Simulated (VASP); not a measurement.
# Li2Y (Fd-3m) in VASP: further runs

The runs below take Li2Y through single point, relaxation of cell and atoms, with PBE.

All numbers are computed with VASP 6.6.1; they aren't measurements. Logs are shortened: lines on timing, memory, paths and dates and some standing lists are left out, and cuts for length are marked.

### Step 1. The cell of the first run

The structure is cubic, space group Fd-3m (No. 227). The conventional cell has a = 7.436 Å, b = 7.436 Å, c = 7.436 Å, α = 90.00°, β = 90.00°, γ = 90.00°. Li (site symmetry -3m) has 6 Li at 2.63 Å and 6 Y at 3.08 Å within 3.5 Å. Within 4.1 Å of Y (site symmetry -43m) lie 12 Li at 3.08 Å and 4 Y at 3.22 Å.

### Step 2. Single point, PBE

INCAR

```
SYSTEM = Li2Y
PREC = Accurate ; ENCUT = 750
EDIFF = 1E-6 ; ISMEAR = 0
SIGMA = 0.1 ; LREAL = .False.
LASPH = .True. ; NELM = 120
ALGO = Normal ; ISIF = 2
LWAVE = .False. ; LCHARG = .False.
GGA = PE ; NBANDS = 26
GGA_COMPAT = .False.
```

KPOINTS

```
Automatic mesh
0
Gamma
  4 4 4
  0 0 0
```

POSCAR

```
Li2Y
1.0
    0.0000000000      3.7179824856      3.7179824856
    3.7179824856      0.0000000000      3.7179824856
    3.7179824856      3.7179824856      0.0000000000
Li Y
4 2
Direct
    0.6250000000      0.6250000000      0.6250000000
    0.1250000000      0.6250000000      0.6250000000
    0.6250000000      0.6250000000      0.1250000000
    0.6250000000      0.1250000000      0.6250000000
    0.0000000000      0.0000000000      0.0000000000
    0.2500000000      0.2500000000      0.2500000000
```

Potentials or basis: VASP PAW PBE potentials, release 64 (Li_sv, Y_sv).

The run is started by

```bash
$ cat potpaw_PBE.64/Li_sv/POTCAR potpaw_PBE.64/Y_sv/POTCAR > POTCAR
$ mpirun -np 1 vasp_std > vasp.out
```

OUTCAR:

```text
SYSTEM = Li2Y
   PREC = Accurate
   ENCUT = 750
   EDIFF = 1E-6
   ISMEAR = 0
   LREAL = .False.
   LASPH = .True.
   NELM = 120
   ISIF = 2
   GGA = PE

 ion  position               nearest neighbor table
   1  0.625  0.625  0.625-   6 3.08   6 3.08   6 3.08   5 3.08   5 3.08   5 3.08
   2  0.125  0.625  0.625-   6 3.08   6 3.08   5 3.08   6 3.08   5 3.08   5 3.08
   3  0.625  0.625  0.125-   6 3.08   6 3.08   5 3.08   6 3.08   5 3.08   5 3.08
   4  0.625  0.125  0.625-   6 3.08   6 3.08   5 3.08   6 3.08   5 3.08   5 3.08
   5  0.000  0.000  0.000-   1 3.08   3 3.08   4 3.08   1 3.08   2 3.08   3 3.08   1 3.08   2 3.08
                             4 3.08   2 3.08   3 3.08   4 3.08   6 3.22   6 3.22   6 3.22   6 3.22
   6  0.250  0.250  0.250-   2 3.08   3 3.08   4 3.08   1 3.08   2 3.08   4 3.08   1 3.08   2 3.08
                             3 3.08   1 3.08   3 3.08   4 3.08   5 3.22   5 3.22   5 3.22   5 3.22

  LATTYP: Found a face centered cubic cell.
 ALAT       =     7.4359649712

  Lattice vectors:

 A1 = (   0.0000000000,   3.7179824856,   3.7179824856)
 A2 = (   3.7179824856,   0.0000000000,   3.7179824856)
 A3 = (   3.7179824856,   3.7179824856,   0.0000000000)

Analysis of symmetry for initial positions (statically):
=====================================================================
 Subroutine PRICEL returns:
 Original cell was already a primitive cell.

 Routine SETGRP: Setting up the symmetry group for a
 face centered cubic supercell.

 Subroutine GETGRP returns: Found 48 space group operations
 (whereof 24 operations were pure point group operations)
 out of a pool of 48 trial point group operations.

The static configuration has the point symmetry T_d .
 The point group associated with its full space group is O_h .

Analysis of symmetry for dynamics (positions and initial velocities):
=====================================================================
 Subroutine PRICEL returns:
 Original cell was already a primitive cell.

 Routine SETGRP: Setting up the symmetry group for a
 face centered cubic supercell.

 Subroutine GETGRP returns: Found 48 space group operations
 (whereof 24 operations were pure point group operations)
 out of a pool of 48 trial point group operations.

The dynamic configuration has the point symmetry T_d .
 The point group associated with its full space group is O_h .

 Subroutine INISYM returns: Found 48 space group operations
 (whereof 24 operations are pure point group operations),
 and found     1 'primitive' translations

----------------------------------------------------------------------------------------
[... 90 lines left out ...]
   ISIF   =      2    stress and relaxation
   ISYM   =      2    0-nonsym 1-usesym 2-fastsym
   POTIM  = 0.5000    time-step for ionic-motion
   TEBEG  =    0.0;   TEEND  =   0.0 temperature during run
   PSTRESS=    0.0 pullay stress
   NELECT =      34.0000    total number of electrons
   NUPDOWN=      -1.0000    fix difference up-down
   EMIN   =  10.00;   EMAX   =-10.00  energy-range for DOS
   EFERMI =   0.00;   METHOD = LEGACY
   ISMEAR =     0;   SIGMA  =   0.10  broadening in eV -4-tet -1-fermi 0-gaus
   EFERMI_NEDOS =   21; number of points for ismear=-14 and -15
   IALGO  =     38    algorithm
   IMIX   =      4    mixing-type and parameters
     AMIX     =   0.40;   BMIX     =  1.00
     AMIX_MAG =   1.60;   BMIX_MAG =  1.00
  volume/ion in A,a.u.               =      17.13       115.61
  Fermi-wavevector in a.u.,A,eV,Ry     =   1.132184  2.139518 17.440510  1.281841
  Thomas-Fermi vector in A             =   2.268885
   LORBIT       =      0    0 simple, 1 ext, 2 COOP (PROOUT), +10 PAW based schemes
   GGA     = PE    functional components
   LHFCALC =     F    Hartree Fock is set to
   AEXX    =    0.0000 exact exchange contribution
   IVDW    =     0    specifies the selected vdW correction
   LEPSILON=     F    determine dielectric tensor
   LRPA    =     F    only Hartree local field effects (RPA)
 non-spin polarized calculation
 Gauss-broadening in eV      SIGMA  =   0.10
  energy-cutoff  :      750.00
  volume of cell :      102.79
 maximum number of plane-waves:      4813
 NGX is ok and might be reduce to    48

 number of electron      33.9999993 magnetization

 Free energy of the ion-electron system (eV)
  ---------------------------------------------------
  ext. energy  EPLUGINS =         0.00000000
  ---------------------------------------------------
  free energy    TOTEN  =       -18.55276892 eV

  energy without entropy =      -18.52749418  energy(sigma->0) =      -18.54013155

 E-fermi :   3.2995     XC(G=0):  -9.3588

 val. band max:        3.1320672289   @ k =   0.0000   0.0000   0.0000
 cond. band min:       3.3044859867   @ k =   0.2500   0.0000   0.0000
 fundamental gap:      0.1724187577
 Fermi energy:         3.2994927382

 k-point     1 :       0.0000    0.0000    0.0000
  band No.  band energies     occupation
      1     -42.1822      2.00000
      2     -42.1153      2.00000
      3     -42.1153      2.00000
      4     -42.1153      2.00000
      5     -39.1578      2.00000
      6     -39.0021      2.00000
[... 221 lines left out ...]
     25       6.5840      0.00000
     26       6.5840      0.00000

------------------------ aborting loop because EDIFF is reached ----------------------------------------

  FORCE on cell =-STRESS in cart. coord.  units (eV):
  Direction    XX          YY          ZZ          XY          YZ          ZX
  --------------------------------------------------------------------------------------
  -------------------------------------------------------------------------------------
  Total        8.6830623      8.6830623      8.6830623      0.0000000      0.0000000     -0.0000000
  in kB      135.3416560    135.3416560    135.3416560      0.0000000      0.0000000     -0.0000000
  external PRESSURE =     135.3416560 kB  Pullay stress =       0.0000000 kB

 VOLUME and BASIS-vectors are now :
 -----------------------------------------------------------------------------
  energy-cutoff  :      750.00
  volume of cell :      102.79
      direct lattice vectors                 reciprocal lattice vectors
     0.000000000  3.717982486  3.717982486    -0.134481537  0.134481537  0.134481537
     3.717982486  0.000000000  3.717982486     0.134481537 -0.134481537  0.134481537
     3.717982486  3.717982486  0.000000000     0.134481537  0.134481537 -0.134481537

 POSITION                                       TOTAL-FORCE (eV/Angst)
 -----------------------------------------------------------------------------------
      4.64748      4.64748      4.64748        -0.000000     -0.000000      0.000000
      4.64748      2.78849      2.78849        -0.000000     -0.000000      0.000000
      2.78849      2.78849      4.64748        -0.000000     -0.000000      0.000000
      2.78849      4.64748      2.78849        -0.000000     -0.000000      0.000000
      0.00000      0.00000      0.00000         0.000000      0.000000      0.000000
      1.85899      1.85899      1.85899        -0.000000     -0.000000     -0.000000
 -----------------------------------------------------------------------------------
    total drift:                                0.000000      0.000000      0.000000

  FREE ENERGIE OF THE ION-ELECTRON SYSTEM (eV)
  ---------------------------------------------------
  free  energy   TOTEN  =       -18.5527689243 eV

  energy  without entropy=      -18.5274941772  energy(sigma->0) =      -18.54013155
```

stdout:

```text
POSCAR found type information on POSCAR LiY
 POSCAR found :  2 types and       6 ions
 scaLAPACK will be used
 LDA part: xc-table for (Slater+PW92), standard interpolation
 POSCAR, INCAR and KPOINTS ok, starting setup
 FFT: planning ... GRIDC
 FFT: planning ... GRID_SOFT
 FFT: planning ... GRID
 WAVECAR not read
 entering main loop
```

Wall time 84 s (1 thread of Intel Xeon (Emerald Rapids), shared host); peak memory 0.35 GiB.

What came out:

- Free energy: -18.5528 eV
- Pressure: 13.5 GPa
- Band gap on the k mesh: zero (bands 17 and 18 overlap by 0.41 eV)

Levels at points of the mesh, in eV from the Fermi level:
| k point | band 14 | band 15 | band 16 | band 17 | band 18 | band 19 | band 20 | band 21 |
| --- | --- | --- | --- | --- | --- | --- | --- | --- |
| (0.00, 0.00, 0.00) | -0.85 | -0.85 | -0.17 | -0.17 | -0.17 | 0.45 | 0.45 | 0.45 |
| (0.50, 0.00, 0.00) | -2.18 | -0.77 | -0.77 | 0.22 | 0.22 | 0.37 | 0.42 | 1.05 |
| (0.50, 0.50, 0.00) | -2.20 | -1.55 | -1.55 | 0.24 | 0.24 | 1.14 | 1.14 | 1.30 |

Caveat: the k points lie up to 0.37 Å⁻¹ apart.

### Step 3. Relaxation of cell and atoms, PBE

INCAR

```
SYSTEM = Li2Y
ALGO     = Normal         ! electronic algorithm
EDIFF    = 1E-7           ! SCF threshold, eV
EDIFFG   = -0.04          ! ionic threshold
ENCUT    = 750            ! plane-wave cutoff, eV
GGA      = PE             ! functional
GGA_COMPAT= .False.      
IBRION   = 2              ! ionic algorithm
ISIF     = 3              ! what is computed and relaxed
ISMEAR   = 0              ! smearing method
LASPH    = .True.         ! aspherical terms in the spheres
LCHARG   = .False.        ! write CHGCAR
LREAL    = .False.        ! projectors in reciprocal space
LWAVE    = .False.        ! write WAVECAR
NELM     = 120            ! most SCF steps
NELMIN   = 4            
NSW      = 90             ! ionic steps
PREC     = Accurate       ! precision mode
SIGMA    = 0.1            ! smearing width, eV
```

KPOINTS

```
k-points
0
Gamma
  4 4 4
  0 0 0
```

POSCAR is that of step 2.

Potentials or basis: VASP PAW PBE potentials, release 64 (Li_sv, Y_sv).

The run is started by

```bash
$ cat potpaw_PBE.64/Li_sv/POTCAR potpaw_PBE.64/Y_sv/POTCAR > POTCAR
$ mpirun -np 1 vasp_std > vasp.out
```

Run time: 4.9 min. Hardware: 1 thread of Intel Xeon 8481C, shared host; peak memory 0.36 GiB.

The run converged. Its results:

* Free energy: -19.8591 eV
* Relaxed volume: 23.69 Å³/atom
* Relaxed cell: a = 5.858 Å, b = 5.858 Å, c = 5.858 Å, α = 60.00°, β = 60.00°, γ = 60.00°
* Space group after relaxing (to 0.1 Å): Fd-3m (No. 227)
* Energy gained by relaxing: 217.7 meV/atom
* Ionic steps: 4
* Pressure after relaxing: 0.1 GPa
* Band gap on the k mesh: zero (bands 17 and 18 overlap by 0.35 eV)

The path:
```
step  energy change (eV)  largest force (eV/Å)  pressure (GPa)  volume (Å³)
   1              0.0000                0.0000           13.53       102.79
   2             -1.1354                0.0000            3.59       125.85
   3             -1.2955                0.0000            0.79       138.07
   4             -1.3063                0.0000            0.07       142.14
```

Final structure:
```
Li Y
1.0
     0.00000    4.14221    4.14221
     4.14221    0.00000    4.14221
     4.14221    4.14221    0.00000
Li Y
4 2
Cartesian
  5.1778 5.1778 5.1778
  5.1778 3.1067 3.1067
  3.1067 3.1067 5.1778
  3.1067 5.1778 3.1067
  4.1422 8.2844 4.1422
  2.0711 2.0711 2.0711
```

Levels at points of the mesh, in eV from the Fermi level:
```tsv
k point	band 14	band 15	band 16	band 17	band 18	band 19	band 20	band 21
(0.00, 0.00, 0.00)	-0.41	-0.41	-0.10	-0.10	-0.10	0.25	0.25	0.25
(0.50, 0.00, 0.00)	-2.20	-0.50	-0.50	0.17	0.37	0.37	0.44	0.56
(0.50, 0.50, 0.00)	-2.16	-1.29	-1.29	-0.01	-0.01	0.74	0.74	1.18
```

Caveat: the k points lie up to 0.33 Å⁻¹ apart in the final cell; the volume moved by over 15 % at a fixed basis, so the end points are rough.

The gap in the log of VASP goes by the Fermi energy; the results here count the filled bands.